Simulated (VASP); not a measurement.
CsGe3Cl, 5 atoms in the cell. The structure is cubic, space group Pm-3m (No. 221). Conventional cell: a = 5.070 Å, b = 5.070 Å, c = 5.070 Å, α = 90.00°, β = 90.00°, γ = 90.00°. Cs (site symmetry m-3m) has 12 Ge at 3.58 Å and 8 Cl at 4.39 Å within 4.7 Å. Within 3.3 Å of Ge (site symmetry 4/mmm) lie 2 Cl at 2.53 Å. Within 3.3 Å of Cl (site symmetry m-3m) lie 6 Ge at 2.53 Å. The cell was generated, and may not be a known phase.

- Program: VASP 6.6.1
- Task: relaxation of cell and atoms
- Functional: PBE
- Potentials or basis: VASP PAW PBE potentials, release 64 (Cs_sv, Ge_d, Cl)
- Cutoff: 600 eV
- k mesh: 4 × 4 × 4
- Occupations: gaussian, width 0.1 eV
- Spin: no spin polarisation
- Dipole correction: no
- Further INCAR settings: ALGO = Fast; EDIFF = 1e-06; IBRION = 2; EDIFFG = -0.04; NSW = 90; ISIF = 3

Potentials or basis: VASP PAW PBE potentials, release 64 (Cs_sv, Ge_d, Cl).

Run with:

```sh
$ cat potpaw_PBE.64/Cs_sv/POTCAR potpaw_PBE.64/Ge_d/POTCAR potpaw_PBE.64/Cl/POTCAR > POTCAR
$ mpirun -np 1 vasp_std > vasp.out
```

Hardware: 1 thread of Oxide Virtual Turin-like Processor, with other jobs on the host.

Task: How long does it take, and how much memory?

Result: It took 3.6 min on 1 thread of Oxide Virtual Turin-like Processor, with other jobs on the host, peak memory 0.26 GiB. Counts: scf iterations 53, k points 10, ion steps 4.
